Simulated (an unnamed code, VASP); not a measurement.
## SnSe in VASP and in the unnamed code

File INCAR:

```
ALGO = Normal
EDIFF = 1E-6
ENCUT = 500
GGA = PS
GGA_COMPAT = F
ISIF = 2
ISMEAR = -1
LASPH = T
LCHARG = F
LREAL = F
LWAVE = F
NBANDS = 17
NELM = 120
PREC = Accurate
SIGMA = 0.01
```

Contents of KPOINTS:

```
k-points
0
Gamma
  7 7 7
```

File POSCAR:

```
SnSe
1.0
    0.0000000000      3.0100000000      3.0702000000
    3.0100000000      0.0000000000      3.0702000000
    3.0100000000      3.0100000000      0.0000000000
Sn Se
1 1
Direct
    0.0000000000      0.0000000000      0.0000000000
    0.5000000000      0.5000000000      0.5000000000
```

Input for the unnamed code:

```yaml
crystal:
  lattice:
    - [0.0, 3.01, 3.0702]
    - [3.01, 0.0, 3.0702]
    - [3.01, 3.01, 0.0]
  atoms:
    - { symbol: Sn, position: [0.0, 0.0, 0.0] }
    - { symbol: Se, position: [0.5, 0.5, 0.5] }
kpoints:
  mp_grid: { grid: [7, 7, 7] }
  band_path:
    path:
      - [0.0, 0.0, 0.0]
      - [0.0, 0.5, 0.5]
      - [0.25, 0.75, 0.5]
      - [0.0, 0.5, 0.0]
      - [0.0, 0.0, 0.0]
      - [0.5, 0.5, 0.0]
      - [0.3701460977, 0.6298539023, 0.0]
      - [-0.3701460977, 0.3701460977, 0.0]
      - [0.0, 0.0, 0.0]
    npoints: 5
scf:
  occupations: { method: fermi_dirac, width: 0.01 }
hamiltonian:
  xc: pbesol
  pseudopotentials: { kind: all_electron, lapw: { basis_error: 0.0005 } }
output:
  forces: true
  stress: true
  eigenvalues: true
```

Change from the starting cell: zz strain of +2 %.

Alike in both runs: task single point; functional PBEsol; k mesh 7 × 7 × 7; occupations fermi-dirac, width 0.01 eV; no spin polarisation.

|  | VASP | unnamed code |
| --- | --- | --- |
| version | VASP 6.6.1 | unnamed code |
| potentials or method | VASP PAW PBE potentials, release 64 (Sn_d, Se), cutoff 500 eV | all-electron LAPW, scalar-relativistic |

```tsv
	VASP	unnamed code	unnamed code less VASP
gap on the k mesh at the Fermi level (eV)	0.67	0.67	+0.002
pressure (GPa)	-2.7	-2.7	-0.01
traceless stress, the component that is largest in VASP (GPa)	-1.31	-1.31	+0.008
```

VASP's potentials were made for PBE, not for PBEsol. The unnamed code ran all-electron here, and VASP with PAW potentials.

Time and hardware:

|  | VASP | unnamed code |
| --- | --- | --- |
| wall time | not given | 15 s |
| run on | 1 core | 1 thread |
| processor | Intel Xeon 8259CL | Arm Neoverse V2 |
| launch command | `mpirun -np 1 vasp_std > vasp.out` | `dft run input.yaml --threads 1 --pin off --max-ram 3072MiB --backend cpu --events-out ev --progress --plain --runs-dir out` |

Each run was timed once on a shared host, so it is rough. A time includes anything else that the run computed. The unnamed code was a development build.
